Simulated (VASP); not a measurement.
# Cr (P6_3/mmc) in VASP: notebook

Runs on Cr. Level: r2SCAN. Tasks: single point.

All numbers are computed with VASP 6.6.1; they aren't measurements. Logs are shortened: lines on timing, memory, paths and dates and some standing lists are left out, and cuts for length are marked.

### Step 1. The cell of the first run

Symmetry: P6_3/mmc, No. 194, hexagonal system. The conventional cell has a = 2.714 Å, b = 2.714 Å, c = 4.410 Å, α = 90.00°, β = 90.00°, γ = 120.00°. Cr (site symmetry -6m2) has 12 Cr at 2.71 Å within 3.6 Å.

This isn't the form of Cr at room conditions, which is bcc.

### Step 2. Single point, r2SCAN

File POSCAR:

```
Cr
1.0
    2.7140000000      0.0000000000      0.0000000000
   -1.3570000000      2.3503929500      0.0000000000
    0.0000000000      0.0000000000      4.4100000000
Cr
2
Direct
    0.3333333333      0.6666666667      0.2500000000
    0.6666666667      0.3333333333      0.7500000000
```

File INCAR.step1:

```
PREC = Accurate ; ENCUT = 550
ISMEAR = -1 ; SIGMA = 0.3
LREAL = F ; LASPH = T
NELM = 120 ; NBANDS = 19
GGA = PE ; ALGO = Normal
EDIFF = 1E-5 ; LWAVE = T
LCHARG = F ; GGA_COMPAT = F
```

File INCAR.step2:

```
PREC = Accurate ; ENCUT = 550
EDIFF = 1E-6 ; ISMEAR = -1
SIGMA = 0.3 ; LREAL = F
LASPH = T ; NELM = 120
ALGO = Normal ; ISIF = 2
LWAVE = F ; LCHARG = F
METAGGA = R2SCAN ; LMIXTAU = T
NBANDS = 19 ; ISTART = 1
GGA_COMPAT = F
```

File KPOINTS:

```
Automatic mesh
0
Gamma
  6 6 3
```

Potentials or basis: VASP PAW PBE potentials, release 64 (Cr_pv).

On the command line:

```sh
cat potpaw_PBE.64/Cr_pv/POTCAR > POTCAR
cp INCAR.step1 INCAR
mpirun -np 1 vasp_std > vasp.out
cp INCAR.step2 INCAR
mpirun -np 1 vasp_std > vasp.out
```

OUTCAR:

```text
PREC = Accurate
   ENCUT = 550
   EDIFF = 1E-6
   ISMEAR = -1
   LREAL = F
   LASPH = T
   NELM = 120
   ISIF = 2
   METAGGA = R2SCAN
   ISTART = 1

 ion  position               nearest neighbor table
   1  0.333  0.667  0.250-   2 2.71   2 2.71   2 2.71   2 2.71   2 2.71   2 2.71
   2  0.667  0.333  0.750-   1 2.71   1 2.71   1 2.71   1 2.71   1 2.71   1 2.71

  LATTYP: Found a hexagonal cell.
 ALAT       =     2.7140000000
 C/A-ratio  =     1.6249078850

  Lattice vectors:

 A1 = (   2.7140000000,   0.0000000000,   0.0000000000)
 A2 = (  -1.3570000000,   2.3503929500,   0.0000000000)
 A3 = (   0.0000000000,   0.0000000000,   4.4100000000)

Analysis of symmetry for initial positions (statically):
=====================================================================
 Subroutine PRICEL returns:
 Original cell was already a primitive cell.

 Routine SETGRP: Setting up the symmetry group for a
 hexagonal supercell.

 Subroutine GETGRP returns: Found 24 space group operations
 (whereof 12 operations were pure point group operations)
 out of a pool of 24 trial point group operations.

The static configuration has the point symmetry D_3d.
 The point group associated with its full space group is D_6h.

Analysis of symmetry for dynamics (positions and initial velocities):
=====================================================================
 Subroutine PRICEL returns:
 Original cell was already a primitive cell.

 Routine SETGRP: Setting up the symmetry group for a
 hexagonal supercell.

 Subroutine GETGRP returns: Found 24 space group operations
 (whereof 12 operations were pure point group operations)
 out of a pool of 24 trial point group operations.

The dynamic configuration has the point symmetry D_3d.
 The point group associated with its full space group is D_6h.

 Subroutine INISYM returns: Found 24 space group operations
 (whereof 12 operations are pure point group operations),
 and found     1 'primitive' translations

----------------------------------------------------------------------------------------

                                     Primitive cell

  volume of cell :      28.1312

  direct lattice vectors                    reciprocal lattice vectors
     2.714000000  0.000000000  0.000000000     0.368459838  0.212730386  0.000000000
    -1.357000000  2.350392950  0.000000000     0.000000000  0.425460772  0.000000000
     0.000000000  0.000000000  4.410000000     0.000000000  0.000000000  0.226757370

  length of vectors
     2.714000000  2.714000004  4.410000000     0.425460773  0.425460772  0.226757370

  position of ions in fractional coordinates (direct lattice)
     0.333333333  0.666666667  0.250000000
     0.666666667  0.333333333  0.750000000

  ion indices of the primitive-cell ions
   primitive index   ion index
                 1           1
                 2           2

----------------------------------------------------------------------------------------

 KPOINTS: Automatic mesh

Automatic generation of k-mesh.
 Grid dimensions read from file:
 generate k-points for:    6    6    3

 Generating k-lattice:

  Cartesian coordinates                     Fractional coordinates (reciprocal lattice)
     0.061409973  0.035455064  0.000000000     0.166666667  0.000000000  0.000000000
     0.000000000  0.070910129  0.000000000     0.000000000  0.166666667  0.000000000
     0.000000000  0.000000000  0.075585790     0.000000000  0.000000000  0.333333333

  Length of vectors
     0.070910129  0.070910129  0.075585790

  Shift w.r.t. Gamma in fractional coordinates (k-lattice)
     0.000000000  0.000000000  0.000000000

 Subroutine IBZKPT returns following result:
 ===========================================

 Found     14 irreducible k-points:

 Following reciprocal coordinates:
            Coordinates               Weight
  0.000000  0.000000  0.000000      1.000000
  0.166667  0.000000  0.000000      6.000000
  0.333333 -0.000000  0.000000      6.000000
  0.500000  0.000000  0.000000      3.000000
  0.166667  0.166667  0.000000      6.000000
  0.333333  0.166667  0.000000     12.000000
  0.333333  0.333333  0.000000      2.000000
  0.000000  0.000000  0.333333      2.000000
  0.166667  0.000000  0.333333     12.000000
  0.333333 -0.000000  0.333333     12.000000
  0.500000  0.000000  0.333333      6.000000
  0.166667  0.166667  0.333333     12.000000
  0.333333  0.166667  0.333333     24.000000
  0.333333  0.333333  0.333333      4.000000
   k-points           NKPTS =     14   k-points in BZ     NKDIM =     14   number of bands    NBANDS=     19
   number of dos      NEDOS =    301   number of ions     NIONS =      2
   total plane-waves  NPLWV =  20736
   dimension x,y,z NGX =    24 NGY =   24 NGZ =   36
   dimension x,y,z NGXF=    48 NGYF=   48 NGZF=   72
   ions per type =               2
   NGX,Y,Z   is equivalent  to a cutoff of  14.70, 14.70, 13.57 a.u.
   NGXF,Y,Z  is equivalent  to a cutoff of  29.40, 29.40, 27.14 a.u.
 SYSTEM =  unknown system
   PREC   = accura    normal or accurate (medium, high low for compatibility)
   ISTART =      1    job   : 0-new  1-cont  2-samecut
   ICHARG =      0    charge: 1-file 2-atom 10-const
   ISPIN  =      1    spin polarized calculation?
   LNONCOLLINEAR =      F non collinear calculations
   LSORBIT =      F    spin-orbit coupling
   LASPH  =      T    aspherical Exc in radial PAW
   ENCUT  =  550.0 eV  40.42 Ry    6.36 a.u.   5.19  5.19  8.43*2*pi/ulx,y,z
   NELM   =    120;   NELMIN=  2; NELMDL=  0     # of ELM steps
   EDIFF  = 0.1E-05   stopping-criterion for ELM
   LREAL  =      F    real-space projection
   EDIFFG = 0.1E-04   stopping-criterion for IOM
   NSW    =      0    number of steps for IOM
   IBRION =     -1    ionic relax: 0-MD 1-quasi-New 2-CG
   NFREE  =      0    steps in history (QN), initial steepest desc. (CG)
   ISIF   =      2    stress and relaxation
   ISYM   =      2    0-nonsym 1-usesym 2-fastsym
   POTIM  = 0.5000    time-step for ionic-motion
   TEBEG  =    0.0;   TEEND  =   0.0 temperature during run
   PSTRESS=    0.0 pullay stress
   NELECT =      24.0000    total number of electrons
   NUPDOWN=      -1.0000    fix difference up-down
   EMIN   =  10.00;   EMAX   =-10.00  energy-range for DOS
   EFERMI =   0.00;   METHOD = LEGACY
[... 32 lines left out ...]

 E-fermi :   8.2808     XC(G=0): -13.7053

 val. band max:        8.2445713277   @ k =   0.1667   0.0000   0.3333
 cond. band min:       8.3086178648   @ k =   0.3333   0.1667   0.0000
 fundamental gap:      0.0640465371
 Fermi energy:         8.2807885114

 k-point     1 :       0.0000    0.0000    0.0000
  band No.  band energies     occupation
      1     -36.5073      2.00000
      2     -36.0901      2.00000
      3     -36.0901      2.00000
      4     -36.0212      2.00000
      5     -36.0212      2.00000
      6     -35.9955      2.00000
[... 11 lines left out ...]
     18      10.1815      0.00354
     19      11.3725      0.00007

 k-point     2 :       0.1667    0.0000    0.0000
  band No.  band energies     occupation
      1     -36.4632      2.00000
      2     -36.1850      2.00000
      3     -36.1196      2.00000
      4     -36.1183      2.00000
      5     -36.0364      2.00000
      6     -36.0129      2.00000
[... 11 lines left out ...]
     18      11.3700      0.00007
     19      12.2765      0.00000

 k-point     3 :       0.3333   -0.0000    0.0000
  band No.  band energies     occupation
      1     -36.3776      2.00000
      2     -36.3572      2.00000
      3     -36.3035      2.00000
      4     -36.1756      2.00000
      5     -36.0693      2.00000
      6     -36.0651      2.00000
[... 11 lines left out ...]
     18      11.3664      0.00007
     19      11.4607      0.00005

 k-point     4 :       0.5000    0.0000    0.0000
  band No.  band energies     occupation
      1     -36.4747      2.00000
      2     -36.3925      2.00000
      3     -36.2800      2.00000
      4     -36.2026      2.00000
      5     -36.1154      2.00000
      6     -36.0866      2.00000
[... 11 lines left out ...]
     18      11.3640      0.00007
     19      11.6089      0.00003

 k-point     5 :       0.1667    0.1667    0.0000
  band No.  band energies     occupation
      1     -36.3873      2.00000
      2     -36.2893      2.00000
      3     -36.2796      2.00000
      4     -36.1541      2.00000
      5     -36.0878      2.00000
      6     -36.0485      2.00000
[... 11 lines left out ...]
     18      11.3667      0.00007
     19      11.4671      0.00005

 k-point     6 :       0.3333    0.1667    0.0000
  band No.  band energies     occupation
      1     -36.4235      2.00000
      2     -36.3560      2.00000
      3     -36.2813      2.00000
      4     -36.2383      2.00000
      5     -36.1412      2.00000
      6     -36.1141      2.00000
[... 11 lines left out ...]
     18      11.3680      0.00007
     19      11.6774      0.00002

 k-point     7 :       0.3333    0.3333    0.0000
  band No.  band energies     occupation
      1     -36.3940      2.00000
      2     -36.3211      2.00000
      3     -36.3211      2.00000
      4     -36.2402      2.00000
      5     -36.1909      2.00000
      6     -36.1909      2.00000
[... 11 lines left out ...]
     18      11.3474      0.00007
     19      13.9231      0.00000

 k-point     8 :       0.0000    0.0000    0.3333
  band No.  band energies     occupation
      1     -36.3821      2.00000
      2     -36.1263      2.00000
      3     -36.0729      2.00000
      4     -36.0729      2.00000
      5     -36.0385      2.00000
      6     -36.0385      2.00000
[... 11 lines left out ...]
     18      10.0659      0.00520
     19      11.4660      0.00005

 k-point     9 :       0.1667    0.0000    0.3333
  band No.  band energies     occupation
      1     -36.3719      2.00000
      2     -36.1963      2.00000
      3     -36.1471      2.00000
      4     -36.0989      2.00000
      5     -36.0676      2.00000
      6     -36.0572      2.00000
[... 11 lines left out ...]
     18      10.6738      0.00069
     19      11.4686      0.00005

 k-point    10 :       0.3333   -0.0000    0.3333
  band No.  band energies     occupation
      1     -36.4327      2.00000
      2     -36.3736      2.00000
      3     -36.2074      2.00000
      4     -36.1492      2.00000
      5     -36.0960      2.00000
      6     -36.0898      2.00000
[... 11 lines left out ...]
     18      11.2856      0.00009
     19      11.4515      0.00005

 k-point    11 :       0.5000    0.0000    0.3333
  band No.  band energies     occupation
      1     -36.5081      2.00000
      2     -36.4612      2.00000
      3     -36.1841      2.00000
      4     -36.1738      2.00000
      5     -36.1158      2.00000
      6     -36.1075      2.00000
[... 11 lines left out ...]
     18      11.3603      0.00007
     19      11.3784      0.00007

 k-point    12 :       0.1667    0.1667    0.3333
  band No.  band energies     occupation
      1     -36.3893      2.00000
      2     -36.3196      2.00000
      3     -36.1972      2.00000
      4     -36.1625      2.00000
      5     -36.1079      2.00000
      6     -36.0712      2.00000
[... 11 lines left out ...]
     18      11.2482      0.00010
     19      11.4707      0.00005

 k-point    13 :       0.3333    0.1667    0.3333
  band No.  band energies     occupation
      1     -36.4576      2.00000
      2     -36.4216      2.00000
      3     -36.2471      2.00000
      4     -36.1928      2.00000
      5     -36.1462      2.00000
      6     -36.0877      2.00000
[... 11 lines left out ...]
     18      11.3730      0.00007
     19      11.7837      0.00002

 k-point    14 :       0.3333    0.3333    0.3333
  band No.  band energies     occupation
      1     -36.3982      2.00000
      2     -36.3982      2.00000
      3     -36.3559      2.00000
      4     -36.2789      2.00000
      5     -36.1126      2.00000
      6     -36.1126      2.00000
[... 11 lines left out ...]
     18      11.3662      0.00007
     19      14.9001      0.00000

------------------------ aborting loop because EDIFF is reached ----------------------------------------

  FORCE on cell =-STRESS in cart. coord.  units (eV):
  Direction    XX          YY          ZZ          XY          YZ          ZX
  --------------------------------------------------------------------------------------
  -------------------------------------------------------------------------------------
  Total       -5.3286990     -5.3286990     -4.2026292      0.0000000     -0.0000000      0.0000000
  in kB     -303.4889361   -303.4889372   -239.3551342      0.0000000     -0.0000000      0.0000000
  external PRESSURE =    -282.1110025 kB  Pullay stress =       0.0000000 kB

 VOLUME and BASIS-vectors are now :
 -----------------------------------------------------------------------------
  energy-cutoff  :      550.00
  volume of cell :       28.13
      direct lattice vectors                 reciprocal lattice vectors
     2.714000000  0.000000000  0.000000000     0.368459838  0.212730386  0.000000000
    -1.357000000  2.350392950  0.000000000     0.000000000  0.425460772  0.000000000
     0.000000000  0.000000000  4.410000000     0.000000000  0.000000000  0.226757370

 POSITION                                       TOTAL-FORCE (eV/Angst)
 -----------------------------------------------------------------------------------
     -0.00000      1.56693      1.10250         0.000000      0.000000      0.000000
      1.35700      0.78346      3.30750        -0.000000      0.000000      0.000000
 -----------------------------------------------------------------------------------
    total drift:                               -0.000000      0.000000     -0.000000

  FREE ENERGIE OF THE ION-ELECTRON SYSTEM (eV)
  ---------------------------------------------------
  free  energy   TOTEN  =       -28.6010327743 eV

  energy  without entropy=      -27.4117591871  energy(sigma->0) =      -28.00639598
```

It took 45 s on 1 thread of AMD EPYC 7R13 (Zen 3), shared host; peak memory 0.12 GiB.

What came out:

| Item | Value |
| --- | --- |
| Free energy | -28.6010 eV |
| Pressure | -28.2 GPa |
| Band gap on the k mesh | zero (bands 12 and 13 overlap by 0.39 eV) |

Levels at points of the mesh, in eV from the Fermi level:
```
           k point  band 8  band 9  band 10  band 11  band 12  band 13  band 14  band 15  band 16  band 17
(0.00, 0.00, 0.00)   -3.60   -0.38    -0.30    -0.30     0.09     0.09     0.27     0.62     0.62     1.90
(0.50, 0.00, 0.00)   -3.04   -2.69    -1.22    -0.40    -0.37     0.03     2.02     2.18     2.19     3.05
```

Caveat: the k points lie up to 0.47 Å⁻¹ apart; so wide a smearing shifts energies and pressures; the PAW data sets were made with another functional, which shifts forces and pressure a little; the run has no spin polarisation.

### Step 3. Single point, r2SCAN, collinear spin, ferromagnetic start

POSCAR is that of step 2.

File INCAR.step1:

```
SYSTEM = Cr
  PREC = Accurate
  ENCUT = 550
  ISMEAR = -1
  SIGMA = 0.3
  LREAL = .False.
  LASPH = .True.
  NELM = 200
  ISPIN = 2
  MAGMOM = 3 3
  LMAXMIX = 4
  NBANDS = 23
  GGA = PE
  ALGO = Normal
  EDIFF = 1E-5
  LWAVE = .True.
  LCHARG = .False.
  GGA_COMPAT = .False.
```

File INCAR.step2:

```
SYSTEM = Cr
  PREC = Accurate
  ENCUT = 550
  EDIFF = 1E-6
  ISMEAR = -1
  SIGMA = 0.3
  LREAL = .False.
  LASPH = .True.
  NELM = 200
  ALGO = Normal
  ISIF = 2
  LWAVE = .False.
  LCHARG = .True.
  ISPIN = 2
  MAGMOM = 3 3
  LORBIT = 11
  LMAXMIX = 4
  METAGGA = R2SCAN
  LMIXTAU = .True.
  LELF = .True.
  LVHAR = .True.
  NBANDS = 23
  ISTART = 1
  GGA_COMPAT = .False.
```

File KPOINTS:

```
regular mesh
0
Gamma
  6 6 3
  0 0 0
```

Potentials or basis: VASP PAW PBE potentials, release 64 (Cr_pv).

On the command line:

```sh
cat potpaw_PBE.64/Cr_pv/POTCAR > POTCAR
cp INCAR.step1 INCAR
mpirun -np 1 vasp_std > vasp.out
cp INCAR.step2 INCAR
mpirun -np 1 vasp_std > vasp.out
```

It took 1.8 min on 1 thread of AMD EPYC 7R13 (Zen 3), shared host; peak memory 0.14 GiB.

It converged, with:

| Item | Value |
| --- | --- |
| Free energy | -28.6010 eV |
| Pressure | -28.2 GPa |
| Band gap on the k mesh | zero (filled and empty bands overlap) |
| Net moment | 0.00 μB per cell |
| Valence electrons inside the program's atomic spheres | Cr 10.98 |

Stress tensor (GPa, compression positive):
```
-30.35   0.00   0.00
  0.00 -30.35   0.00
  0.00   0.00 -23.94
```

Levels at points of the mesh, in eV from the Fermi level:
Spin up:
```csv
k point,band 10,band 11,band 12,band 13,band 14,band 15
"(0.00, 0.00, 0.00)",-0.30,-0.30,0.09,0.09,0.27,0.62
"(0.50, 0.00, 0.00)",-1.22,-0.40,-0.37,0.03,2.02,2.18
```
Spin down:
```tsv
k point	band 8	band 9	band 10	band 11	band 12	band 13	band 14	band 15	band 16	band 17
(0.00, 0.00, 0.00)	-3.60	-0.38	-0.30	-0.30	0.09	0.09	0.27	0.62	0.62	1.90
(0.50, 0.00, 0.00)	-3.04	-2.69	-1.22	-0.40	-0.37	0.03	2.02	2.18	2.19	3.05
```

Caveat: the k points lie up to 0.47 Å⁻¹ apart; so wide a smearing shifts energies and pressures; the moments typed at the start vanished in this run; the PAW data sets were made with another functional, which shifts forces and pressure a little.

### Step 4. Single point, r2SCAN, collinear spin, antiferromagnetic start

POSCAR is that of step 3.

File INCAR.step1:

```
PREC = Accurate ; ENCUT = 550
ISMEAR = -1 ; SIGMA = 0.3
LREAL = F ; LASPH = T
NELM = 200 ; ISPIN = 2
MAGMOM = 3 -3 ; LMAXMIX = 4
NBANDS = 23 ; GGA = PE
ALGO = Normal ; EDIFF = 1E-5
LWAVE = T ; LCHARG = F
GGA_COMPAT = F
```

File INCAR.step2:

```
PREC = Accurate ; ENCUT = 550
EDIFF = 1E-6 ; ISMEAR = -1
SIGMA = 0.3 ; LREAL = F
LASPH = T ; NELM = 200
ALGO = Normal ; ISIF = 2
LWAVE = F ; LCHARG = F
ISPIN = 2 ; MAGMOM = 3 -3
LORBIT = 11 ; LMAXMIX = 4
METAGGA = R2SCAN ; LMIXTAU = T
NBANDS = 23 ; ISTART = 1
GGA_COMPAT = F
```

File KPOINTS:

```
regular mesh
0
Gamma
  6 6 3
```

On the command line:

```sh
cat potpaw_PBE.64/Cr_pv/POTCAR > POTCAR
cp INCAR.step1 INCAR
mpirun -np 1 vasp_std > vasp.out
cp INCAR.step2 INCAR
mpirun -np 1 vasp_std > vasp.out
```

It took 2.2 min on 1 thread of AMD EPYC 7R13 (Zen 3), shared host; peak memory 0.15 GiB.

It converged, with:

* Free energy: -28.6010 eV
* Pressure: -28.2 GPa
* Band gap on the k mesh: zero (filled and empty bands overlap)
* Net moment: 0.00 μB per cell
* Valence electrons inside the program's atomic spheres: Cr 10.98

Stress tensor (GPa, compression positive):
```
-30.35   0.00   0.00
  0.00 -30.35   0.00
  0.00   0.00 -23.94
```

Levels at points of the mesh, in eV from the Fermi level:
Spin up:
```tsv
k point	band 8	band 9	band 10	band 11	band 12	band 13	band 14	band 15	band 16	band 17
(0.00, 0.00, 0.00)	-3.60	-0.38	-0.30	-0.30	0.09	0.09	0.27	0.62	0.62	1.90
(0.50, 0.00, 0.00)	-3.04	-2.69	-1.22	-0.40	-0.37	0.03	2.02	2.18	2.19	3.05
```
Spin down:
```csv
k point,band 10,band 11,band 12,band 13,band 14,band 15
"(0.00, 0.00, 0.00)",-0.30,-0.30,0.09,0.09,0.27,0.62
"(0.50, 0.00, 0.00)",-1.22,-0.40,-0.37,0.03,2.02,2.18
```

Caveat: the k points lie up to 0.47 Å⁻¹ apart; so wide a smearing shifts energies and pressures; the moments typed at the start vanished in this run; the PAW data sets were made with another functional, which shifts forces and pressure a little.

The gap in the log of VASP goes by the Fermi energy; the results here count the filled bands.